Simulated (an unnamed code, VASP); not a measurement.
One calculation of InSb, two programs

INCAR

```
SYSTEM = InSb
PREC = Accurate ; ENCUT = 520
EDIFF = 1E-7 ; ISMEAR = 0
SIGMA = 0.1 ; LREAL = .False.
LASPH = .True. ; NELM = 80
ALGO = Normal ; ISIF = 2
LWAVE = .False. ; LCHARG = .False.
GGA = CA ; NBANDS = 16
```

KPOINTS

```
Automatic mesh
0
Gamma
  12 12 12
  0 0 0
```

File POSCAR:

```
InSb
1.0
    0.0000000000      3.3166107100      3.3166107100
    3.3166107100      0.0000000000      3.3166107100
    3.3166107100      3.3166107100      0.0000000000
In Sb
1 1
Direct
    0.0000000000      0.0000000000      0.0000000000
    0.7500000000      0.7500000000      0.7500000000
```

Input for the unnamed code:

```yaml
crystal:
  lattice:
    - [0.0, 3.31661071, 3.31661071]
    - [3.31661071, 0.0, 3.31661071]
    - [3.31661071, 3.31661071, 0.0]
  atoms:
    - { symbol: In, position: [0.0, 0.0, 0.0] }
    - { symbol: Sb, position: [0.75, 0.75, 0.75] }
basis:
  ecutwfc: 420
kpoints:
  mp_grid: { grid: [12, 12, 12] }
hamiltonian:
  xc: lda
  pseudopotentials: { kind: paw, paw: { folder: soft_1 } }
scf:
  occupations: { method: gaussian, width: 0.1 }
output:
  forces: true
  stress: true
  eigenvalues: true
  write_density: true
  write_potential: true
  elf: true
  volumetric_format: npy
```

Alike in both runs: task single point; functional LDA; k mesh 12 × 12 × 12; occupations gaussian, width 0.1 eV; no spin polarisation.

|  | VASP | unnamed code |
| --- | --- | --- |
| version | VASP 6.6.1 | unnamed code |
| potentials or method | VASP PAW LDA potentials, release 64 (In_d, Sb), cutoff 520 eV | scalar-relativistic, plane waves, PAW |
| valence electrons in the cell | 18 | 28 |

VASP gave:

```
gap on the k mesh at the Fermi level (eV) : none
pressure (GPa)                            : -3.1
```

**Question.** Which values does the unnamed code return?

**Answer.** gap on the k mesh at the Fermi level (eV): none; pressure (GPa): -3.2.

LDA's correlation is that of Perdew and Zunger in VASP and of Perdew and Wang (1992) in the unnamed code. A gap of «none» marks a metal or a gap that the smearing closes. VASP's potentials hold 18 valence electrons a cell and the unnamed code's 28, so a difference there can come from the potentials and not from the codes.

Spin-orbit coupling is off throughout.

Run times:

|  | unnamed code | VASP |
| --- | --- | --- |
| wall time | 2.9 s | not given |
| run on | 4 threads | 1 core |
| processor | Arm Neoverse V2 | AMD EPYC 7R43 (Zen 3) |
| launch command | `dft run input.yaml --threads 4 --pin off --max-ram 10240MiB --backend cpu --events-out ev --progress --plain --runs-dir out` | `mpirun -np 1 vasp_std > vasp.out` |

Each run was timed once on a host shared with other jobs, which can slow it. A time includes anything else that the run computed. The unnamed code was a development build.
